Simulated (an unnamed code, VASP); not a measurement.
## Mg: VASP beside the unnamed code

The input INCAR:

```
ALGO = Normal
EDIFF = 1E-6
ENCUT = 520
GGA = PE
ISIF = 2
ISMEAR = -1
LASPH = T
LCHARG = T
LELF = T
LREAL = F
LVHAR = T
LWAVE = F
NBANDS = 7
NELM = 80
PREC = Accurate
SIGMA = 0.05
```

KPOINTS

```
k-points
0
Gamma
  16 16 16
```

The input POSCAR:

```
Mg
1.0
   -1.4765000000      1.4765000000      1.5207950000
    1.4765000000     -1.4765000000      1.5207950000
    1.4765000000      1.4765000000     -1.5207950000
Mg
1
Direct
    0.0000000000      0.0000000000      0.0000000000
```

Input for the unnamed code:

```yaml
crystal:
  lattice:
    - [-1.4765, 1.4765, 1.520795]
    - [1.4765, -1.4765, 1.520795]
    - [1.4765, 1.4765, -1.520795]
  atoms:
    - { symbol: Mg, position: [0.0, 0.0, 0.0] }
kpoints:
  mp_grid: { grid: [16, 16, 16] }
  band_path:
    path:
      - [0.0, 0.0, 0.0]
      - [0.0, 0.0, 0.5]
      - [0.25, 0.25, 0.25]
      - [0.0, 0.5, 0.0]
      - [0.0, 0.0, 0.0]
      - [0.5, 0.5, -0.5]
      - [0.4856489773, 0.5143510227, -0.4856489773]
      - [-0.4856489773, 0.4856489773, 0.4856489773]
      - [0.0, 0.0, 0.0]
    npoints: 5
scf:
  occupations: { method: fermi_dirac, width: 0.05 }
hamiltonian:
  xc: pbe
  pseudopotentials: { kind: all_electron, lapw: { basis_error: 0.00025 } }
output:
  forces: true
  stress: true
  eigenvalues: true
```

Change from the starting cell: zz strain of +3 %.

Alike in both runs: task single point; functional PBE; k mesh 16 × 16 × 16; occupations fermi-dirac, width 0.05 eV; no spin polarisation.

```csv
,VASP,unnamed code
version,VASP 6.6.1,unnamed code
potentials or method,"VASP PAW PBE potentials, release 64 (Mg), cutoff 520 eV","all-electron LAPW, scalar-relativistic"
```

|  | VASP | unnamed code | unnamed code less VASP |
| --- | --- | --- | --- |
| pressure (GPa) | 56.8 | 56.1 | -0.76 |
| traceless stress, the component that is largest in VASP (GPa) | -1.44 | -1.42 | +0.023 |

Both programs put the cell under a high pressure, so it lies far from rest at this level. The unnamed code ran all-electron here, and VASP with PAW potentials.

Time and hardware:

- unnamed code: 9.4 s of wall time on 1 thread of an Arm Neoverse V2, started by `dft run input.yaml --threads 1 --pin off --max-ram 3072MiB --backend cpu --events-out ev --progress --plain --runs-dir out`.

Each time is that of a single run on a host shared with other jobs, which can slow it. A run may also have computed things that aren't shown. The unnamed code was a development build. These times show the scale of the cost.
